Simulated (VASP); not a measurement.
# Ca (Fm-3m) in VASP: single point with PBE

Aim: the single point of Ca with PBE.

Everything below comes from runs of VASP 6.6.1. Logs are shortened: lines on timing, memory, paths and dates and some standing lists are left out, and cuts for length are marked.

## 1. The cell of the first run

It takes space group Fm-3m (No. 225, cubic). The conventional cell has a = 5.572 Å, b = 5.572 Å, c = 5.572 Å, α = 90.00°, β = 90.00°, γ = 90.00°. Ca (site symmetry m-3m) has 12 Ca at 3.94 Å within 5.2 Å.

## 2. Single point, PBE (43.24 Å³/atom)

The input, INCAR:

```
PREC     = Accurate       # precision mode
ENCUT    = 500            # plane-wave cutoff, eV
EDIFF    = 1E-6           # SCF threshold, eV
ISMEAR   = 0              # smearing method
SIGMA    = 0.05           # smearing width, eV
LREAL    = F              # projectors in reciprocal space
LASPH    = T              # aspherical terms in the spheres
NELM     = 120            # most SCF steps
ALGO     = Normal         # electronic algorithm
ISIF     = 2              # what is computed and relaxed
LWAVE    = F              # write WAVECAR
LCHARG   = F              # write CHGCAR
GGA      = PE             # functional
NBANDS   = 11             # bands
GGA_COMPAT= F
```

The input, KPOINTS:

```
regular mesh
0
Gamma
  6 6 6
```

The input, POSCAR:

```
Ca
1.0
    0.0000000000      2.7858409704      2.7858409704
    2.7858409704      0.0000000000      2.7858409704
    2.7858409704      2.7858409704      0.0000000000
Ca
1
Direct
    0.0000000000      0.0000000000      0.0000000000
```

Potentials or basis: VASP PAW PBE potentials, release 64 (Ca_sv).

The run is started by

```sh
> cat potpaw_PBE.64/Ca_sv/POTCAR > POTCAR
> mpirun -np 1 vasp_std > vasp.out
```

OUTCAR:

```text
PREC = Accurate
   ENCUT = 500
   EDIFF = 1E-6
   ISMEAR = 0
   LREAL = F
   LASPH = T
   NELM = 120
   ISIF = 2
   GGA = PE

 ion  position               nearest neighbor table
   1  0.000  0.000  0.000-

  LATTYP: Found a face centered cubic cell.
 ALAT       =     5.5716819408

  Lattice vectors:

 A1 = (   0.0000000000,   2.7858409704,   2.7858409704)
 A2 = (   2.7858409704,   0.0000000000,   2.7858409704)
 A3 = (   2.7858409704,   2.7858409704,   0.0000000000)

Analysis of symmetry for initial positions (statically):
=====================================================================
 Subroutine PRICEL returns:
 Original cell was already a primitive cell.

 Routine SETGRP: Setting up the symmetry group for a
 face centered cubic supercell.

 Subroutine GETGRP returns: Found 48 space group operations
 (whereof 48 operations were pure point group operations)
 out of a pool of 48 trial point group operations.

The static configuration has the point symmetry O_h .

Analysis of symmetry for dynamics (positions and initial velocities):
=====================================================================
 Subroutine PRICEL returns:
 Original cell was already a primitive cell.

 Routine SETGRP: Setting up the symmetry group for a
 face centered cubic supercell.

 Subroutine GETGRP returns: Found 48 space group operations
 (whereof 48 operations were pure point group operations)
 out of a pool of 48 trial point group operations.

The dynamic configuration has the point symmetry O_h .

 Subroutine INISYM returns: Found 48 space group operations
 (whereof 48 operations are pure point group operations),
 and found     1 'primitive' translations

----------------------------------------------------------------------------------------

                                     Primitive cell

  volume of cell :      43.2413

  direct lattice vectors                    reciprocal lattice vectors
     0.000000000  2.785840970  2.785840970    -0.179479017  0.179479017  0.179479017
     2.785840970  0.000000000  2.785840970     0.179479017 -0.179479017  0.179479017
     2.785840970  2.785840970  0.000000000     0.179479017  0.179479017 -0.179479017

  length of vectors
     3.939774083  3.939774083  3.939774083     0.310866777  0.310866777  0.310866777

  position of ions in fractional coordinates (direct lattice)
     0.000000000  0.000000000  0.000000000

  ion indices of the primitive-cell ions
   primitive index   ion index
                 1           1

----------------------------------------------------------------------------------------

 KPOINTS: regular mesh

Automatic generation of k-mesh.
 Grid dimensions read from file:
 generate k-points for:    6    6    6

 Generating k-lattice:

  Cartesian coordinates                     Fractional coordinates (reciprocal lattice)
    -0.029913170  0.029913170  0.029913170     0.166666667  0.000000000  0.000000000
     0.029913170 -0.029913170  0.029913170     0.000000000  0.166666667  0.000000000
     0.029913170  0.029913170 -0.029913170     0.000000000  0.000000000  0.166666667

  Length of vectors
     0.051811130  0.051811130  0.051811130

  Shift w.r.t. Gamma in fractional coordinates (k-lattice)
     0.000000000  0.000000000  0.000000000

 Subroutine IBZKPT returns following result:
 ===========================================

 Found     16 irreducible k-points:

 Following reciprocal coordinates:
            Coordinates               Weight
  0.000000  0.000000  0.000000      1.000000
  0.166667  0.000000  0.000000      8.000000
  0.333333  0.000000  0.000000      8.000000
  0.500000  0.000000  0.000000      4.000000
  0.166667  0.166667  0.000000      6.000000
  0.333333  0.166667  0.000000     24.000000
[... 8 lines left out ...]
 -0.333333  0.333333  0.166667     24.000000
 -0.333333  0.500000  0.166667     12.000000
   k-points           NKPTS =     16   k-points in BZ     NKDIM =     16   number of bands    NBANDS=     11
   number of dos      NEDOS =    301   number of ions     NIONS =      1
   total plane-waves  NPLWV =  27000
   dimension x,y,z NGX =    30 NGY =   30 NGZ =   30
   dimension x,y,z NGXF=    60 NGYF=   60 NGZF=   60
   ions per type =               1
   NGX,Y,Z   is equivalent  to a cutoff of  12.66, 12.66, 12.66 a.u.
   NGXF,Y,Z  is equivalent  to a cutoff of  25.32, 25.32, 25.32 a.u.
 SYSTEM =  unknown system
   PREC   = accura    normal or accurate (medium, high low for compatibility)
   ISTART =      0    job   : 0-new  1-cont  2-samecut
   ICHARG =      2    charge: 1-file 2-atom 10-const
   ISPIN  =      1    spin polarized calculation?
   LNONCOLLINEAR =      F non collinear calculations
   LSORBIT =      F    spin-orbit coupling
   LASPH  =      T    aspherical Exc in radial PAW
   ENCUT  =  500.0 eV  36.75 Ry    6.06 a.u.   7.18  7.18  7.18*2*pi/ulx,y,z
   NELM   =    120;   NELMIN=  2; NELMDL= -5     # of ELM steps
   EDIFF  = 0.1E-05   stopping-criterion for ELM
   LREAL  =      F    real-space projection
   EDIFFG = 0.1E-04   stopping-criterion for IOM
   NSW    =      0    number of steps for IOM
   IBRION =     -1    ionic relax: 0-MD 1-quasi-New 2-CG
   NFREE  =      0    steps in history (QN), initial steepest desc. (CG)
   ISIF   =      2    stress and relaxation
   ISYM   =      2    0-nonsym 1-usesym 2-fastsym
   POTIM  = 0.5000    time-step for ionic-motion
   TEBEG  =    0.0;   TEEND  =   0.0 temperature during run
   PSTRESS=    0.0 pullay stress
   NELECT =      10.0000    total number of electrons
   NUPDOWN=      -1.0000    fix difference up-down
   EMIN   =  10.00;   EMAX   =-10.00  energy-range for DOS
   EFERMI =   0.00;   METHOD = LEGACY
   ISMEAR =     0;   SIGMA  =   0.05  broadening in eV -4-tet -1-fermi 0-gaus
   EFERMI_NEDOS =   21; number of points for ismear=-14 and -15
   IALGO  =     38    algorithm
   IMIX   =      4    mixing-type and parameters
     AMIX     =   0.40;   BMIX     =  1.00
     AMIX_MAG =   1.60;   BMIX_MAG =  1.00
  volume/ion in A,a.u.               =      43.24       291.81
  Fermi-wavevector in a.u.,A,eV,Ry     =   1.004867  1.898923 13.738583  1.009757
  Thomas-Fermi vector in A             =   2.137510
   LORBIT       =      0    0 simple, 1 ext, 2 COOP (PROOUT), +10 PAW based schemes
   GGA     = PE    functional components
   LHFCALC =     F    Hartree Fock is set to
   AEXX    =    0.0000 exact exchange contribution
   IVDW    =     0    specifies the selected vdW correction
   LEPSILON=     F    determine dielectric tensor
   LRPA    =     F    only Hartree local field effects (RPA)
 non-spin polarized calculation
 Gauss-broadening in eV      SIGMA  =   0.05
  energy-cutoff  :      500.00
  volume of cell :       43.24
 maximum number of plane-waves:      1113
 NGX is ok and might be reduce to    30

 number of electron      10.0000000 magnetization

 number of electron       9.9999998 magnetization

 Free energy of the ion-electron system (eV)
  ---------------------------------------------------
  ext. energy  EPLUGINS =         0.00000000
  ---------------------------------------------------
  free energy    TOTEN  =        -1.90239241 eV

  energy without entropy =       -1.89874823  energy(sigma->0) =       -1.90057032

 E-fermi :   1.9115     XC(G=0):  -7.6586

 val. band max:        1.8768419839   @ k =  -0.3333   0.3333   0.1667
 cond. band min:       1.9675922012   @ k =  -0.3333   0.3333   0.1667
 fundamental gap:      0.0907502173
 Fermi energy:         1.9114605452

 k-point     1 :       0.0000    0.0000    0.0000
  band No.  band energies     occupation
      1     -40.2037      2.00000
      2     -21.1247      2.00000
      3     -21.1247      2.00000
      4     -21.1247      2.00000
      5      -2.1132      2.00000
      6       4.1728      0.00000
      7       4.1728      0.00000
      8       4.1728      0.00000
      9       5.2083      0.00000
     10       5.2083      0.00000
     11      10.8824      0.00000

 k-point     2 :       0.1667    0.0000    0.0000
  band No.  band energies     occupation
      1     -40.2007      2.00000
      2     -21.1567      2.00000
      3     -21.1291      2.00000
      4     -21.1291      2.00000
      5      -1.6552      2.00000
      6       3.7210      0.00000
      7       4.3018      0.00000
      8       4.3018      0.00000
      9       5.1222      0.00000
     10       5.1222      0.00000
     11      10.4019      0.00000

 k-point     3 :       0.3333    0.0000    0.0000
  band No.  band energies     occupation
      1     -40.1947      2.00000
      2     -21.2197      2.00000
      3     -21.1379      2.00000
      4     -21.1379      2.00000
      5      -0.4121      2.00000
      6       2.7461      0.00000
      7       4.2001      0.00000
      8       4.2001      0.00000
      9       5.4865      0.00000
     10       5.4865      0.00000
     11       7.9791      0.00000

 k-point     4 :       0.5000    0.0000    0.0000
  band No.  band energies     occupation
      1     -40.1916      2.00000
      2     -21.2509      2.00000
      3     -21.1423      2.00000
      4     -21.1423      2.00000
      5       0.8920      2.00000
      6       1.6912      2.00000
      7       4.0595      0.00000
      8       4.0595      0.00000
      9       5.8760      0.00000
     10       5.8760      0.00000
     11       6.9341      0.00000
[... 127 lines left out ...]
 k-point    14 :       0.5000    0.3333    0.1667
  band No.  band energies     occupation
      1     -40.1907      2.00000
      2     -21.2187      2.00000
      3     -21.1761      2.00000
      4     -21.1532      2.00000
      5       0.5790      2.00000
      6       2.7308      0.00000
      7       3.2080      0.00000
      8       4.7668      0.00000
      9       5.2984      0.00000
     10       6.1204      0.00000
     11       7.9327      0.00000

 k-point    15 :      -0.3333    0.3333    0.1667
  band No.  band energies     occupation
      1     -40.1887      2.00000
      2     -21.2227      2.00000
      3     -21.1913      2.00000
      4     -21.1604      2.00000
      5       1.8768      1.67250
      6       1.9676      0.11237
      7       2.9992      0.00000
      8       4.5814      0.00000
      9       5.6994      0.00000
     10       6.5406      0.00000
     11       6.6169      0.00000

 k-point    16 :      -0.3333    0.5000    0.1667
  band No.  band energies     occupation
      1     -40.1877      2.00000
      2     -21.2256      2.00000
      3     -21.1893      2.00000
      4     -21.1719      2.00000
      5       1.8700      1.75943
      6       2.4908      0.00000
      7       2.6501      0.00000
      8       4.7749      0.00000
      9       6.0555      0.00000
     10       6.5252      0.00000
     11       7.0101      0.00000

------------------------ aborting loop because EDIFF is reached ----------------------------------------

  FORCE on cell =-STRESS in cart. coord.  units (eV):
  Direction    XX          YY          ZZ          XY          YZ          ZX
  --------------------------------------------------------------------------------------
  -------------------------------------------------------------------------------------
  Total       -0.1644788     -0.1644788     -0.1644788      0.0000000     -0.0000000      0.0000000
  in kB       -6.0942696     -6.0942696     -6.0942696      0.0000000     -0.0000000      0.0000000
  external PRESSURE =      -6.0942696 kB  Pullay stress =       0.0000000 kB

 VOLUME and BASIS-vectors are now :
 -----------------------------------------------------------------------------
  energy-cutoff  :      500.00
  volume of cell :       43.24
      direct lattice vectors                 reciprocal lattice vectors
     0.000000000  2.785840970  2.785840970    -0.179479017  0.179479017  0.179479017
     2.785840970  0.000000000  2.785840970     0.179479017 -0.179479017  0.179479017
     2.785840970  2.785840970  0.000000000     0.179479017  0.179479017 -0.179479017

 POSITION                                       TOTAL-FORCE (eV/Angst)
 -----------------------------------------------------------------------------------
      0.00000      0.00000      0.00000         0.000000      0.000000      0.000000
 -----------------------------------------------------------------------------------
    total drift:                               -0.000000     -0.000000      0.000000

  FREE ENERGIE OF THE ION-ELECTRON SYSTEM (eV)
  ---------------------------------------------------
  free  energy   TOTEN  =        -1.9023924053 eV

  energy  without entropy=       -1.8987482260  energy(sigma->0) =       -1.90057032
```

It took 8.9 s on 1 thread of Intel Xeon (Emerald Rapids), shared host; peak memory 0.16 GiB.

Results:

- Free energy: -1.9024 eV
- Pressure: -0.6 GPa
- Band gap on the k mesh: zero (bands 5 and 6 overlap by 0.19 eV)

The gap in the log of VASP goes by the Fermi energy; the results here count the filled bands.